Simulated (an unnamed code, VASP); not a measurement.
Two plane-wave programs on GaN

```
Ga N
1.0
    -4.51566   -3.73144    0.36607
     0.18867   -4.28618    4.86242
    -5.14254    0.26081    4.93456
Ga N
8 8
Direct
  0.47356 0.47482 0.04234
  0.04585 0.47651 0.02781
  0.51420 0.97642 0.00921
  0.02873 0.04588 0.94566
  0.54473 0.46661 0.50187
  0.98080 0.50930 0.53442
  0.46311 0.03420 0.42903
  0.04270 0.97818 0.47490
  0.36462 0.35919 0.41136
  0.89412 0.38274 0.27562
  0.37988 0.92867 0.37236
  0.85809 0.82898 0.42360
  0.34809 0.39945 0.83707
  0.85796 0.35814 0.94100
  0.33186 0.90553 0.88107
  0.87169 0.87539 0.89268
```

Change from the starting cell: all atoms moved at random, sigma 0.25 Å a component, cell strained at random, sigma 0.1.

Alike in both runs: task single point; functional PBE; k mesh 4 × 4 × 4; occupations gaussian, width 0.05 eV; no spin polarisation.

|  | VASP | unnamed code |
| --- | --- | --- |
| version | VASP 6.6.1 | unnamed code |
| potentials or method | VASP PAW PBE potentials, release 64 (Ga_d, N), cutoff 520 eV | scalar-relativistic, plane waves, PAW |
| valence electrons in the cell | 144 | 144 |

```csv
,VASP,unnamed code,unnamed code less VASP
gap on the k mesh at the Fermi level (eV),0.08,0.09,+0.004
least direct gap on the mesh (eV),0.19,0.20,+0.003
pressure (GPa),53.4,54.0,+0.55
"traceless stress, the component that is largest in VASP (GPa)",35.51,35.52,+0.007
rms of the force components (eV/Å),12.319,12.326,+0.0064
```

Atom by atom the forces differ by 0.162 eV/Å (rms over components). Both programs put the cell under a high pressure, so it lies far from rest at this level.

Cost of the runs:

|  | VASP | unnamed code |
| --- | --- | --- |
| wall time | not given | 16 s |
| run on | 1 core | 2 threads |
| processor | Intel Xeon 6975P-C (Granite Rapids) | Intel Xeon 6975P-C (Granite Rapids) |
| launch command | `mpirun -np 1 vasp_std > vasp.out` | `dft run input.yaml --threads 2 --pin off --max-ram 5120MiB --backend cpu --events-out ev --progress --plain --runs-dir out` |

Each run was timed once on a host shared with other jobs, which can slow it. A time includes anything else that the run computed. The unnamed code was a development build. These times show the scale of the cost.
